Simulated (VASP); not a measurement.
A run of VASP 6.6.1:

The input INCAR:

```
SYSTEM = Li5Os3
ALGO = Normal
EDIFF = 1E-7
EDIFFG = -0.03
ENCUT = 750
GGA = CA
GGA_COMPAT = .False.
IBRION = 2
ISIF = 8
ISMEAR = -1
LASPH = .True.
LCHARG = .False.
LREAL = .False.
LWAVE = .False.
NELM = 120
NELMIN = 4
NSW = 80
PREC = Accurate
SIGMA = 0.05
```

KPOINTS

```
k-points
0
Gamma
  5 5 5
  0 0 0
```

File POSCAR:

```
Li5Os3
1.0
    0.0000000000      4.1950000000      4.1950000000
    4.1950000000      0.0000000000      4.1950000000
    4.1950000000      4.1950000000      0.0000000000
Os Li
3 5
Direct
    0.0000000000      0.0000000000      0.0000000000
    0.0000000000      0.5000000000      0.0000000000
    0.5000000000      0.0000000000      0.0000000000
    0.0000000000      0.0000000000      0.5000000000
    0.0000000000      0.5000000000      0.5000000000
    0.5000000000      0.0000000000      0.5000000000
    0.5000000000      0.5000000000      0.0000000000
    0.5000000000      0.5000000000      0.5000000000
```

Potentials or basis: VASP PAW LDA potentials, release 64 (Os, Li_sv).

Run with:

```console
$ cat potpaw_LDA.64/Os/POTCAR potpaw_LDA.64/Li_sv/POTCAR > POTCAR
$ mpirun -np 1 vasp_std > vasp.out
```

Hardware: 1 thread of AMD EPYC 7R43 64-Core Processor (Zen 3) (shared host).

Estimate the wall time of this run.

Run time: 8.7 min on 1 thread of AMD EPYC 7R43 64-Core Processor (Zen 3) (shared host), peak memory 0.32 GiB. Counts: scf iterations 29, k points 19, ion steps 2.
